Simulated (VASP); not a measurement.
A run of VASP 6.6.1 is set up as follows.

File POSCAR:

```
SnSe2
1.0
    3.6817855874      0.0000000000      0.0000000000
   -1.8408927937      3.3213748437      0.0000000000
    0.0000000000      0.0000000000     30.0650267632
Sn Se
1 2
Direct
    0.0000000000      0.0000000000      0.2993511388
    0.3318567908      0.6637135815      0.3524990265
    0.6681432092      0.3362864185      0.2462032511
```

Contents of INCAR.step1:

```
PREC     = Accurate       # precision mode
ENCUT    = 400            # plane-wave cutoff, eV
EDIFF    = 1E-5           # SCF threshold, eV
ISMEAR   = 0              # smearing method
SIGMA    = 0.01           # smearing width, eV
LREAL    = F              # projectors in reciprocal space
LASPH    = T              # aspherical terms in the spheres
NELM     = 120            # most SCF steps
ALGO     = Normal         # electronic algorithm
ISIF     = 2              # what is computed and relaxed
LWAVE    = T              # write WAVECAR
LCHARG   = F              # write CHGCAR
LDIPOL   = T            
IDIPOL   = 3            
DIPOL    = 0.5 0.5 0.299
NBANDS   = 20             # bands
GGA      = PE             # functional
GGA_COMPAT= F            
NELMDL   = -8
```

Contents of INCAR.step2:

```
PREC     = Accurate       # precision mode
ENCUT    = 400            # plane-wave cutoff, eV
EDIFF    = 1E-6           # SCF threshold, eV
ISMEAR   = 0              # smearing method
SIGMA    = 0.01           # smearing width, eV
LREAL    = F              # projectors in reciprocal space
LASPH    = T              # aspherical terms in the spheres
NELM     = 120            # most SCF steps
ALGO     = Normal         # electronic algorithm
ISIF     = 2              # what is computed and relaxed
LWAVE    = F              # write WAVECAR
LCHARG   = F              # write CHGCAR
LDIPOL   = T            
IDIPOL   = 3            
DIPOL    = 0.5 0.5 0.299
GGA      = PE             # functional
LHFCALC  = T              # exact exchange
HFSCREEN = 0.2079         # screening, 1/A
PRECFOCK = Normal       
NBANDS   = 20             # bands
ISTART   = 1            
GGA_COMPAT= F
```

The input KPOINTS:

```
regular mesh
0
Gamma
  6 6 1
```

Potentials or basis: VASP PAW PBE potentials, release 64 (Sn_d, Se).

Command:

```bash
$ cat potpaw_PBE.64/Sn_d/POTCAR potpaw_PBE.64/Se/POTCAR > POTCAR
$ cp INCAR.step1 INCAR
$ mpirun -np 1 vasp_std > vasp.out
$ cp INCAR.step2 INCAR
$ mpirun -np 1 vasp_std > vasp.out
```

**Question.** What does it give for the band gap on the k mesh?

**Answer.** 1.18 eV (least direct gap 1.84 eV).

**Question.** What does it give for the largest force?

**Answer.** 0.169 eV/Å.

Forces in eV/Å, atoms in the order of the input:
```
Sn   0.000  0.000  0.000
Se   0.000  0.008 -0.168
Se   0.000 -0.008  0.168
```

Caveat: the cell differs from its parent crystal (uniaxial x strain -4.0%); the PAW data sets were made with another functional, which shifts forces and pressure a little; spin-orbit coupling is left out, which moves the levels of the heavy elements.

Cost: the HSE06 single point behind this (3 atoms in its input) took 51 min (wall time) on one MPI rank of Intel Xeon 8259CL. The host was shared with other jobs.
